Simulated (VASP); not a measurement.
A run of VASP 6.6.1:

Contents of INCAR:

```
  ALGO = Normal
  EDIFF = 1E-6
  ENCUT = 500
  GGA = PE
  GGA_COMPAT = F
  ISIF = 2
  ISMEAR = 0
  LASPH = T
  LCHARG = F
  LMAXMIX = 6
  LREAL = F
  LWAVE = F
  NBANDS = 65
  NELM = 200
  PREC = Accurate
  SIGMA = 0.2
```

KPOINTS

```
k-points
0
Gamma
  4 2 2
```

The input POSCAR:

```
Ba2Ho3Te
1.0
    5.1267109997      0.0017540517     -0.0021689757
   -0.0029756756      8.0636084850      0.3145380259
    0.0045390103      0.3293554609     11.6975771095
Ba Ho Te
4 6 2
Direct
    0.5000863686      0.1209301937      0.8794972391
    0.9999920584      0.7434726558      0.7937078203
   -0.0000036440      0.3790654541      0.1204941557
    0.4999779113      0.7565544441      0.2063041870
    0.4999948694      0.2969243960      0.4062053471
    0.9999745247      0.5938931930      0.4638235557
   -0.0000223391      0.2030571664      0.5938364634
    0.4999400694      0.9060890109      0.5361876152
    0.9999806475      0.0167868563      0.3494455970
    0.4999418393      0.4832159773      0.6505669485
    0.5000143444      0.5312716695     -0.0599003464
    1.0001233500      0.9687389830      0.0598314177
```

Potentials or basis: VASP PAW PBE potentials, release 64 (Ba_sv, Ho_3, Te), 4f in core.

Run with:

```bash
$ cat potpaw_PBE.64/Ba_sv/POTCAR potpaw_PBE.64/Ho_3/POTCAR potpaw_PBE.64/Te/POTCAR > POTCAR
$ mpirun -np 1 vasp_std > vasp.out
```

Hardware: 1 thread of Intel(R) Xeon(R) Platinum 8488C (Sapphire Rapids), with other jobs on the host.

Question: How long does it take, and how much memory?

Answer: Run time: 11 min on 1 thread of Intel(R) Xeon(R) Platinum 8488C (Sapphire Rapids) (shared host), peak memory 0.66 GiB. Counts: scf iterations 17, k points 12.
